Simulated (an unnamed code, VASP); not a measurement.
**Two plane-wave programs on C**

```xyz
2
Lattice="0.0000 1.7657 1.7657 1.7657 0.0000 1.7657 1.7657 1.7657 0.0000" Properties=species:S:1:pos:R:3 pbc="T T T"
C     0.0000    0.0000    0.0000
C     0.8829    0.8829    0.8829
```

Alike in both runs: functional LDA; k mesh 10 × 10 × 10; occupations gaussian, width 0.1 eV; no spin polarisation.

The unnamed code relaxed the structure, and its values are those at the end. VASP's run is a single point on that final structure, the one shown.

|  | VASP | unnamed code |
| --- | --- | --- |
| version | VASP 6.6.1 | unnamed code |
| potentials or method | VASP PAW LDA potentials, release 64 (C), cutoff 600 eV | scalar-relativistic, plane waves, PAW |
| valence electrons in the cell | 8 | 8 |

The unnamed code gave:

```
gap on the k mesh at the Fermi level (eV) : 4.21
least direct gap on the mesh (eV)         : 5.62
pressure (GPa)                            : 0.0
```

Problem. Estimate VASP's values.

Solution. gap on the k mesh at the Fermi level (eV): 4.20; least direct gap on the mesh (eV): 5.63; pressure (GPa): 0.9.

LDA's correlation is that of Perdew and Zunger in VASP and of Perdew and Wang (1992) in the unnamed code.

How long it took:

|  | unnamed code | VASP |
| --- | --- | --- |
| wall time | 1.5 s | not given |
| run on | 2 threads | 1 core |
| processor | Intel Xeon Platinum 8488C (Sapphire Rapids) | Intel Xeon 6975P-C |
| launch command | `dft run input.yaml --threads 2 --pin off --max-ram 5120MiB --backend cpu --events-out ev --progress --plain --runs-dir out` | `mpirun -np 1 vasp_std > vasp.out` |

Each time is that of a single run on a host shared with other jobs, which can slow it. The unnamed code's time covers its whole relaxation, of 4 steps. The unnamed code was a development build.
